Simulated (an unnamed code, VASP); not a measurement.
# WO: VASP beside the unnamed code

```
W O
1.0
     3.09397    0.00000    0.00000
     0.00000    3.09397    0.00000
     0.00000    0.00000    3.09397
W O
1 1
Direct
  0.00000 0.00000 0.00000
  0.50000 0.50000 0.50000
```

Alike in both runs: task single point; functional PBE; k mesh 14 × 14 × 14; occupations gaussian, width 0.1 eV; no spin polarisation; Hubbard terms W d U = 6.2 eV.

|  | VASP | unnamed code |
| --- | --- | --- |
| version | VASP 6.6.1 | unnamed code |
| potentials or method | VASP PAW PBE potentials, release 64 (W_sv, O) | scalar-relativistic, plane waves, PAW |
| plane-wave cutoff (eV) | 520 | 420 |
| valence electrons in the cell | 20 | 20 |

The unnamed code gave:

* gap on the k mesh at the Fermi level (eV): none
* pressure (GPa): -19.4

Task: Estimate VASP's values.

Result: gap on the k mesh at the Fermi level (eV): none; pressure (GPa): -27.2.

The programs project onto different local orbitals, so the same U acts differently, and such runs can settle in different states. A gap of «none» marks a metal or a gap that the smearing closes. The unnamed code's warnings: filled band counts differ across k points.

Spin-orbit coupling is off throughout.

Run times:

|  | VASP | unnamed code |
| --- | --- | --- |
| wall time | not given | 13 s |
| run on | 1 core | 1 thread |
| processor | Intel Xeon Platinum 8259CL (Skylake/Cascade Lake) | Intel Xeon at 2.5 GHz (Skylake/Cascade Lake) |
| launch command | `mpirun -np 1 vasp_std > vasp.out` | `dft run input.yaml --threads 1 --pin off --max-ram 2560MiB --backend cpu --events-out ev --progress --plain --runs-dir out` |

Each run was timed once on a host shared with other jobs, which can slow it. A time includes anything else that the run computed. The unnamed code was a development build. These times show the scale of the cost.
